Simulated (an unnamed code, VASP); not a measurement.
# MnTl2Sb2: VASP beside the unnamed code

The input POSCAR:

```
MnTl2Sb2
1.0
    0.0000000000      0.0000000000      6.3743820000
    7.1101280000      0.0000000000      0.0000000000
    3.5550640000      6.7851140000     -3.1871910000
Tl Sb Mn
4 4 2
Direct
    0.1464100000      0.1856900000      0.2928200000
    0.8535900000      0.8143100000      0.7071800000
    0.3535900000      0.4785100000      0.7071800000
    0.6464100000      0.5214900000      0.2928200000
    0.8990500000      0.2850500000      0.7981000000
    0.1009500000      0.7149500000      0.2019000000
    0.6009500000      0.0831500000      0.2019000000
    0.3990500000      0.9168500000      0.7981000000
    0.2500000000      0.0000000000      0.0000000000
    0.7500000000      0.0000000000      0.0000000000
```

File INCAR.step1:

```
SYSTEM = MnTl2Sb2
PREC     = Accurate       ! precision mode
ENCUT    = 520            ! plane-wave cutoff, eV
ISMEAR   = -1             ! smearing method
SIGMA    = 0.0825         ! smearing width, eV
LREAL    = .False.        ! projectors in reciprocal space
LASPH    = .True.         ! aspherical terms in the spheres
NELM     = 60             ! most SCF steps
NBANDS   = 60             ! bands
GGA      = PE             ! functional
ALGO     = Normal         ! electronic algorithm
EDIFF    = 1E-4           ! SCF threshold, eV
LWAVE    = .True.         ! write WAVECAR
LCHARG   = .False.        ! write CHGCAR
```

File INCAR.step2:

```
SYSTEM = MnTl2Sb2
PREC     = Accurate       ! precision mode
ENCUT    = 520            ! plane-wave cutoff, eV
EDIFF    = 1E-7           ! SCF threshold, eV
ISMEAR   = -1             ! smearing method
SIGMA    = 0.0825         ! smearing width, eV
LREAL    = .False.        ! projectors in reciprocal space
LASPH    = .True.         ! aspherical terms in the spheres
NELM     = 60             ! most SCF steps
ALGO     = Normal         ! electronic algorithm
ISIF     = 2              ! what is computed and relaxed
LWAVE    = .False.        ! write WAVECAR
LCHARG   = .True.         ! write CHGCAR
METAGGA  = R2SCAN         ! meta-GGA
LMIXTAU  = .True.       
LELF     = .True.         ! ELF
LVHAR    = .True.       
NBANDS   = 60             ! bands
ISTART   = 1
```

KPOINTS

```
Automatic mesh
0
Gamma
  3 3 3
  0 0 0
```

Input for the unnamed code:

```yaml
crystal:
  lattice:
    - [0.0, 0.0, 6.374382]
    - [7.110128, 0.0, 0.0]
    - [3.555064, 6.785114, -3.187191]
  atoms:
    - { symbol: Tl, position: [0.14641, 0.18569, 0.29282] }
    - { symbol: Tl, position: [0.85359, 0.81431, 0.70718] }
    - { symbol: Tl, position: [0.35359, 0.47851, 0.70718] }
    - { symbol: Tl, position: [0.64641, 0.52149, 0.29282] }
    - { symbol: Sb, position: [0.89905, 0.28505, 0.7981] }
    - { symbol: Sb, position: [0.10095, 0.71495, 0.2019] }
    - { symbol: Sb, position: [0.60095, 0.08315, 0.2019] }
    - { symbol: Sb, position: [0.39905, 0.91685, 0.7981] }
    - { symbol: Mn, position: [0.25, 0.0, 0.0] }
    - { symbol: Mn, position: [0.75, 0.0, 0.0] }
  symmetry: { tolerance: 0.0003 }
kpoints:
  mp_grid: { grid: [3, 3, 3], shift: [0, 0, 0] }
magnetization:
  spin_polarized: false
scf:
  occupations: { method: fermi_dirac, width: 0.0825 }
  n_extra_bands: 8
hamiltonian:
  pseudopotentials: { kind: paw }
  xc: r2scan
basis:
  ecutwfc: 500
  xc_grid: 2
output:
  forces: true
  stress: true
  eigenvalues: true
```

Alike in both runs: task single point; functional r2SCAN; k mesh 3 × 3 × 3; occupations fermi-dirac, width 0.0825 eV; no spin polarisation.

|  | VASP | unnamed code |
| --- | --- | --- |
| version | VASP 6.6.1 | unnamed code |
| potentials or method | VASP PAW PBE potentials, release 64 (Tl_d, Sb, Mn_pv) | PAW plane waves |
| plane-wave cutoff (eV) | 520 | 500 |
| valence electrons in the cell | 98 | 142 |

|  | VASP | unnamed code | unnamed code less VASP |
| --- | --- | --- | --- |
| gap on the k mesh at the Fermi level (eV) | none | none | - |
| pressure (GPa) | -0.6 | -0.6 | +0.05 |
| traceless stress, the component that is largest in VASP (GPa) | -1.53 | -1.53 | 0.000 |
| rms of the force components (eV/Å) | 0.122 | 0.125 | +0.0028 |

VASP's potentials were made for PBE, not for r2SCAN. Atom by atom the forces differ by 0.003 eV/Å (rms over components). A gap of «none» marks a metal or a gap that the smearing closes. VASP's potentials hold 98 valence electrons a cell and the unnamed code's 142, so a difference there can come from the potentials and not from the codes.

The k mesh is coarse, so the values compare programs but aren't converged. Spin-orbit coupling is off throughout.

How long it took:

- unnamed code: 24 s of wall time on 1 thread of an Arm Neoverse V2, started by `dft run input.yaml --threads 1 --pin off --max-ram 2560MiB --backend cpu --events-out ev --progress --plain --runs-dir out`.

Each time is that of a single run on a shared host, so it is rough. A time includes anything else that the run computed. The unnamed code was a development build. These times show the scale of the cost.
